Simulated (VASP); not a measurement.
## Au: single point with r2SCAN

Crystal: Au.

```
Au
1.0
     0.00000    2.02482    2.03500
     2.02482    0.00000    2.03500
     2.02482    2.02482    0.00000
Au
1
Direct
  0.00000 0.00000 0.00000
```

| Property | Result |
| --- | --- |
| Program | VASP 6.6.1 |
| Task | single point |
| Functional | r2SCAN |
| Potentials or basis | VASP PAW PBE potentials, release 64 (Au) |
| Cutoff | 550 eV |
| k mesh | 15 × 15 × 15 |
| Occupations | gaussian, width 0.1 eV |
| Spin | no spin polarisation |

The pressure is 9.2 GPa. The band gap on the k mesh is zero (an odd number of electrons rules out a gap without spin polarisation).

Stress tensor (GPa, compression positive):
```
9.14 0.00 0.00
0.00 9.14 0.00
0.00 0.00 9.29
```

Levels at points of the mesh, in eV from the Fermi level:
```csv
k point,band 2,band 3,band 4,band 5,band 6,band 7,band 8,band 9,band 10,band 11
"(0.00, 0.00, 0.00)",-5.31,-5.26,-5.26,-3.71,-3.66,15.08,19.26,19.34,19.34,24.68
```

Wall time 3.3 min on 1 thread of Intel(R) Xeon(R) Processor (Emerald Rapids) (shared host), peak memory 0.19 GiB.

Caveat: the cell stands under pressure; the PAW data sets were made with another functional, which shifts forces and pressure a little; spin-orbit coupling is left out, which moves the levels of the heavy elements.
